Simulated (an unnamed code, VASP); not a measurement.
Two plane-wave programs on ZnF2

POSCAR

```
ZnF2
1.0
    4.7495314430      0.0000000000      0.0000000000
    0.0000000000      4.7495314430      0.0000000000
    0.0000000000      0.0000000000      3.1586237967
Zn F
2 4
Direct
    0.5000000000      0.5000000000      0.5000000000
    0.0000000000      0.0000000000      0.0000000000
    0.6958385971      0.6958385971      0.0000000000
    0.8041614029      0.1958385971      0.5000000000
    0.3041614029      0.3041614029      0.0000000000
    0.1958385971      0.8041614029      0.5000000000
```

File INCAR.step1:

```
SYSTEM = ZnF2
ALGO     = Normal         ! electronic algorithm
EDIFF    = 1E-5           ! SCF threshold, eV
ENCUT    = 660            ! plane-wave cutoff, eV
GGA      = PE             ! functional
GGA_COMPAT= .FALSE.      
ISMEAR   = 0              ! smearing method
LASPH    = .TRUE.         ! aspherical terms in the spheres
LCHARG   = .FALSE.        ! write CHGCAR
LREAL    = .FALSE.        ! projectors in reciprocal space
LWAVE    = .TRUE.         ! write WAVECAR
NBANDS   = 35             ! bands
NELM     = 120            ! most SCF steps
PREC     = Accurate       ! precision mode
SIGMA    = 0.02           ! smearing width, eV
```

Contents of INCAR.step2:

```
SYSTEM = ZnF2
ALGO     = Normal         ! electronic algorithm
EDIFF    = 1E-6           ! SCF threshold, eV
ENCUT    = 660            ! plane-wave cutoff, eV
GGA_COMPAT= .FALSE.      
ISIF     = 2              ! what is computed and relaxed
ISMEAR   = 0              ! smearing method
ISTART   = 1            
LASPH    = .TRUE.         ! aspherical terms in the spheres
LCHARG   = .TRUE.         ! write CHGCAR
LELF     = .TRUE.         ! ELF
LMIXTAU  = .TRUE.       
LREAL    = .FALSE.        ! projectors in reciprocal space
LVHAR    = .TRUE.       
LWAVE    = .FALSE.        ! write WAVECAR
METAGGA  = R2SCAN         ! meta-GGA
NBANDS   = 35             ! bands
NELM     = 120            ! most SCF steps
PREC     = Accurate       ! precision mode
SIGMA    = 0.02           ! smearing width, eV
```

The input KPOINTS:

```
k-points
0
G
  6 6 8
  0 0 0
```

Input for the unnamed code:

```yaml
crystal:
  lattice:
    - [4.749531443, 0.0, 0.0]
    - [0.0, 4.749531443, 0.0]
    - [0.0, 0.0, 3.1586237967]
  atoms:
    - { symbol: Zn, position: [0.5, 0.5, 0.5] }
    - { symbol: Zn, position: [0.0, 0.0, 0.0] }
    - { symbol: F, position: [0.6958385971, 0.6958385971, 0.0] }
    - { symbol: F, position: [0.8041614029, 0.1958385971, 0.5] }
    - { symbol: F, position: [0.3041614029, 0.3041614029, 0.0] }
    - { symbol: F, position: [0.1958385971, 0.8041614029, 0.5] }
basis:
  ecutwfc: 500
kpoints:
  mp_grid: { grid: [6, 6, 8] }
  band_path: { path: [VBM, CBM], npoints: 2 }
hamiltonian:
  xc: r2scan
scf:
  occupations: { method: gaussian, width: 0.02 }
output:
  forces: true
  stress: true
  eigenvalues: true
checkpoint:
  read: start.run
  write: ck
  compress: false
  write_wavefunctions: false
  write_every: 100000
```

Alike in both runs: task single point; functional r2SCAN; k mesh 6 × 6 × 8; occupations gaussian, width 0.02 eV; no spin polarisation.

|  | VASP | unnamed code |
| --- | --- | --- |
| version | VASP 6.6.1 | unnamed code |
| potentials or method | VASP PAW PBE potentials, release 64 (Zn, F) | scalar-relativistic, plane waves, PAW |
| plane-wave cutoff (eV) | 660 | 500 |
| valence electrons in the cell | 52 | 52 |

|  | VASP | unnamed code | unnamed code less VASP |
| --- | --- | --- | --- |
| gap on the k mesh at the Fermi level (eV) | 4.19 | 4.25 | +0.057 |
| least direct gap on the mesh (eV) | 4.19 | 4.25 | +0.057 |
| pressure (GPa) | -3.0 | -3.3 | -0.28 |
| traceless stress, the component that is largest in VASP (GPa) | -0.35 | -0.46 | -0.112 |
| rms of the force components (eV/Å) | 0.008 | 0.000 | -0.0078 |

VASP's potentials were made for PBE, not for r2SCAN. Atom by atom the forces differ by 0.008 eV/Å (rms over components).

Run times:

|  | unnamed code | VASP |
| --- | --- | --- |
| wall time | 13 s | not given |
| run on | 1 thread | 1 core |
| processor | Intel Xeon 6975P-C (Granite Rapids) | AMD EPYC 9R45 (Zen 5) |
| launch command | `dft run input.yaml --threads 1 --pin off --max-ram 2560MiB --backend cpu --events-out ev --progress --plain --runs-dir out` | `mpirun -np 1 vasp_std > vasp.out` |

Each run was timed once on a host shared with other jobs, which can slow it. A time includes anything else that the run computed. The unnamed code was a development build.
